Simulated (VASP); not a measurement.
# Al (P6_3/mmc) in VASP: further runs, part 2 of 2

VASP 6.6.1. The steps go on from the part before.

### 4 Single point, r2SCAN (strain -0.025 along x and y, +0.000 along z)

Input file POSCAR:

```
Al
1.0
    2.7378842315      0.0000000000      0.0000000000
   -1.3689421157      2.3710772971      0.0000000000
    0.0000000000      0.0000000000      4.6890806209
Al
2
Direct
    0.6666666667      0.3333333333      0.7500000000
    0.3333333333      0.6666666667      0.2500000000
```

Input file INCAR.step1:

```
SYSTEM = Al
PREC = Accurate
ENCUT = 520
ISMEAR = 0
SIGMA = 0.15
LREAL = .False.
LASPH = .True.
NELM = 60
NBANDS = 10
GGA = PE
ALGO = Normal
EDIFF = 1E-4
LWAVE = .True.
LCHARG = .False.
```

Input file INCAR.step2:

```
SYSTEM = Al
PREC = Accurate
ENCUT = 520
EDIFF = 1E-6
ISMEAR = 0
SIGMA = 0.15
LREAL = .False.
LASPH = .True.
NELM = 60
ALGO = Normal
ISIF = 2
LWAVE = .False.
LCHARG = .False.
METAGGA = R2SCAN
LMIXTAU = .True.
NBANDS = 10
ISTART = 1
```

Input file KPOINTS:

```
regular mesh
0
Gamma
  24 24 14
  0 0 0
```

Potentials or basis: VASP PAW PBE potentials, release 64 (Al).

On the command line:

```bash
> cat potpaw_PBE.64/Al/POTCAR > POTCAR
> cp INCAR.step1 INCAR
> mpirun -np 1 vasp_std > vasp.out
> cp INCAR.step2 INCAR
> mpirun -np 1 vasp_std > vasp.out
```

OUTCAR:

```text
SYSTEM = Al
   PREC = Accurate
   ENCUT = 520
   EDIFF = 1E-6
   ISMEAR = 0
   LREAL = .False.
   LASPH = .True.
   NELM = 60
   ISIF = 2
   METAGGA = R2SCAN
   ISTART = 1

 ion  position               nearest neighbor table
   1  0.667  0.333  0.750-   2 2.83   2 2.83   2 2.83   2 2.83   2 2.83   2 2.83
   2  0.333  0.667  0.250-   1 2.83   1 2.83   1 2.83   1 2.83   1 2.83   1 2.83

  LATTYP: Found a hexagonal cell.
 ALAT       =     2.7378842315
 C/A-ratio  =     1.7126657756

  Lattice vectors:

 A1 = (   2.7378842315,   0.0000000000,   0.0000000000)
 A2 = (  -1.3689421157,   2.3710772971,   0.0000000000)
 A3 = (   0.0000000000,   0.0000000000,   4.6890806209)

Analysis of symmetry for initial positions (statically):
=====================================================================
 Subroutine PRICEL returns:
 Original cell was already a primitive cell.

 Routine SETGRP: Setting up the symmetry group for a
 hexagonal supercell.

 Subroutine GETGRP returns: Found 24 space group operations
 (whereof 12 operations were pure point group operations)
 out of a pool of 24 trial point group operations.

The static configuration has the point symmetry D_3d.
 The point group associated with its full space group is D_6h.

Analysis of symmetry for dynamics (positions and initial velocities):
=====================================================================
 Subroutine PRICEL returns:
 Original cell was already a primitive cell.

 Routine SETGRP: Setting up the symmetry group for a
 hexagonal supercell.

 Subroutine GETGRP returns: Found 24 space group operations
 (whereof 12 operations were pure point group operations)
 out of a pool of 24 trial point group operations.

The dynamic configuration has the point symmetry D_3d.
 The point group associated with its full space group is D_6h.

 Subroutine INISYM returns: Found 24 space group operations
 (whereof 12 operations are pure point group operations),
[... 115 lines left out ...]
     AMIX     =   0.40;   BMIX     =  1.00
     AMIX_MAG =   1.60;   BMIX_MAG =  1.00
  volume/ion in A,a.u.               =      15.22       102.71
  Fermi-wavevector in a.u.,A,eV,Ry     =   0.952743  1.800423 12.350269  0.907719
  Thomas-Fermi vector in A             =   2.081334
   LORBIT       =      0    0 simple, 1 ext, 2 COOP (PROOUT), +10 PAW based schemes
   METAGGA = R2SCAN    functional components
   LHFCALC =     F    Hartree Fock is set to
   AEXX    =    0.0000 exact exchange contribution
   IVDW    =     0    specifies the selected vdW correction
   LEPSILON=     F    determine dielectric tensor
   LRPA    =     F    only Hartree local field effects (RPA)
 non-spin polarized calculation
 Gauss-broadening in eV      SIGMA  =   0.15
  energy-cutoff  :      520.00
  volume of cell :       30.44
 maximum number of plane-waves:       837
   NGX = 11   NGY = 11   NGZ = 17

 number of electron       6.0000000 magnetization

 Free energy of the ion-electron system (eV)
  ---------------------------------------------------
  ext. energy  EPLUGINS =         0.00000000
  ---------------------------------------------------
  free energy    TOTEN  =       -13.37351254 eV

  energy without entropy =      -13.36536339  energy(sigma->0) =      -13.36943796

 E-fermi :   8.8780     XC(G=0): -11.2147

 val. band max:        8.8774185239   @ k =   0.2917   0.1667   0.0714
 cond. band min:       8.8883935073   @ k =   0.2500   0.2500   0.2857
 fundamental gap:      0.0109749834
 Fermi energy:         8.8779693523

 k-point     1 :       0.0000    0.0000    0.0000
  band No.  band energies     occupation
      1      -3.5478      2.00000
      2       3.2593      2.00000
      3       3.6103      2.00000
      4      21.2995      0.00000
      5      21.6537      0.00000
      6      21.6537      0.00000
      7      21.7778      0.00000
      8      21.7778      0.00000
      9      23.6631      0.00000
     10      25.4551      0.00000
[... 287 lines left out ...]
 k-point    24 :       0.4583    0.0417    0.0000
  band No.  band energies     occupation
      1       2.7286      2.00000
      2       3.8213      2.00000
      3       9.2140      0.00153
      4       9.6815      0.00000
      5      10.4922      0.00000
      6      10.9535      0.00000
      7      15.2508      0.00000
      8      18.7667      0.00000
      9      21.0835      0.00000
     10      21.3667      0.00000

 [... further k-points ...]
[... 5 lines left out ...]
  --------------------------------------------------------------------------------------
  -------------------------------------------------------------------------------------
  Total        1.2300044      1.2300044      0.3663444      0.0000000      0.0000000      0.0000000
  in kB       64.7394127     64.7394127     19.2819832      0.0000000      0.0000000      0.0000000
  external PRESSURE =      49.5869362 kB  Pullay stress =       0.0000000 kB

 VOLUME and BASIS-vectors are now :
 -----------------------------------------------------------------------------
  energy-cutoff  :      520.00
  volume of cell :       30.44
      direct lattice vectors                 reciprocal lattice vectors
     2.737884231  0.000000000  0.000000000     0.365245538  0.210874610  0.000000000
    -1.368942116  2.371077297  0.000000000     0.000000000  0.421749220  0.000000000
     0.000000000  0.000000000  4.689080621     0.000000000  0.000000000  0.213261422

 POSITION                                       TOTAL-FORCE (eV/Angst)
 -----------------------------------------------------------------------------------
      1.36894      0.79036      3.51681        -0.000000     -0.000000      0.000000
     -0.00000      1.58072      1.17227         0.000000      0.000000      0.000000
 -----------------------------------------------------------------------------------
    total drift:                                0.000000     -0.000000     -0.000000

  FREE ENERGIE OF THE ION-ELECTRON SYSTEM (eV)
  ---------------------------------------------------
  free  energy   TOTEN  =       -13.3735125376 eV

  energy  without entropy=      -13.3653633880  energy(sigma->0) =      -13.36943796
```

OSZICAR.step1:

```text
N       E                     dE             d eps       ncg     rms          rms(c)
DAV:   1     0.167035404818E-01    0.16704E-01   -0.23560E+03  9768   0.476E+02
DAV:   2    -0.725810715406E+01   -0.72748E+01   -0.70139E+01 12826   0.557E+01
DAV:   3    -0.740941889685E+01   -0.15131E+00   -0.14983E+00 12960   0.649E+00
DAV:   4    -0.741001815234E+01   -0.59926E-03   -0.59920E-03 11522   0.457E-01
DAV:   5    -0.741002318717E+01   -0.50348E-05   -0.50340E-05 11794   0.430E-02    0.203E+00
DAV:   6    -0.737955790278E+01    0.30465E-01   -0.26209E-03 10876   0.280E-01    0.118E+00
DAV:   7    -0.735801890737E+01    0.21539E-01   -0.76213E-03 10304   0.442E-01    0.187E-01
DAV:   8    -0.735791663369E+01    0.10227E-03   -0.93552E-05 12114   0.569E-02    0.448E-02
DAV:   9    -0.735791286363E+01    0.37701E-05   -0.18240E-06  5554   0.803E-03
   1 F= -.73579129E+01 E0= -.73537156E+01  d E =-.839455E-02
```

Wall time 5.5 min (1 thread of Oxide Virtual Turin-like, shared host); peak memory 0.2 GiB.

What came out:

```yaml
Free_energy: -13.3735 eV
Pressure: 5.0 GPa
Band_gap_on_the_k_mesh: zero (bands 3 and 4 overlap by 7.47 eV)
```

Caveat: the cell differs from its parent crystal (strain -0.025 along x and y, +0.000 along z); the cell stands under pressure; the PAW data sets were made with another functional, which shifts forces and pressure a little.

### 5 The runs side by side

| cell | gap on the mesh (eV) | pressure (GPa) |
| --- | --- | --- |
| a = 2.668, b = 2.668, c = 4.924 Å, angles 90.0, 90.0, 120.0°, 2 atoms | none | 7.2 |
| a = 2.808, b = 2.808, c = 4.455 Å, angles 90.0, 90.0, 120.0°, 2 atoms | none | 4.8 |
| a = 2.738, b = 2.738, c = 4.689 Å, angles 90.0, 90.0, 120.0°, 2 atoms | none | 5.0 |

Alike in all rows: task single point; level r2SCAN; potentials or basis VASP PAW PBE potentials, release 64 (Al); no spin polarisation; k mesh 24 × 24 × 14; cutoff (eV) 520; smearing gaussian 0.15 eV.

Caveats: the PAW data sets were made with another functional, which shifts forces and pressure a little; the cell stands under pressure (at least some runs); the stress differs along the axes, from -2 to 12 GPa (at least some runs).

Absolute energies hang on the potentials; compare differences alone.
